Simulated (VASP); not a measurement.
Runs of VASP 6.6.1 on BiTe. The structure is that of space group Fm-3m (No. 225), or close to it. The cells are those of the table. 

```tsv
level	spin	cell	k mesh	cutoff (eV)	smearing	gap on the mesh (eV)	pressure (GPa)	moment (μB)
BLYP	non-collinear, zero start, SOC	a = 4.575 Å, angles 60.0°, 2 atoms	5 × 5 × 5	500	gaussian 0.1 eV	-	6.4	0.00
BLYP	off	a = 4.513 Å, angles 60.0°, 2 atoms	7 × 7 × 7	500	fermi-dirac 0.02 eV	none	7.2	-
PBEsol	off	a = 4.694 Å, angles 60.0°, 2 atoms	7 × 7 × 7	500	fermi-dirac 0.025 eV	none	(b)	-
r2SCAN	collinear	a = 4.694 Å, angles 60.0°, 2 atoms	7 × 7 × 7	550	fermi-dirac 0.01 eV	none	-3.3	0.00
PBEsol	non-collinear, zero start, SOC	a = 4.575 Å, angles 60.0°, 2 atoms	5 × 5 × 5	500	gaussian 0.01 eV	-	(a)	0.00
```

Alike in all rows: task single point; potentials or basis VASP PAW PBE potentials, release 64 (Bi_d, Te).

**Question.** Estimate the missing entries.

**Answer.** (a) 0.2; (b) -4.5.

Caveats: the PAW data sets were made with another functional, which shifts forces and pressure a little; spin-orbit coupling is left out, which moves the levels of the heavy elements (at least some runs); the cell stands under pressure (at least some runs); an odd number of electrons without spin polarisation forces a metal (at least some runs); a magnetic or distorted state may lie lower (at least some runs); the cell stands under tension (at least some runs).

A k mesh can miss the band edges, and rows without SOC leave out spin-orbit coupling on Bi, Te.

A gap of «none» marks levels without a gap at the run's occupations.

Wall times with 2 atoms in the input: PBEsol single point, 23 s; PBEsol single point with spin-orbit coupling, 52 s; BLYP single point, 75 s; BLYP single point with spin-orbit coupling, 2.1 min; r2SCAN single point, 4.2 min. They ran on one MPI rank of Intel Xeon (Emerald Rapids) or Intel Xeon 8481C. Launch command of the longest: `mpirun -np 1 vasp_std > vasp.out`. This isn't a like-for-like benchmark. The hosts were shared with other jobs, which can slow a run.
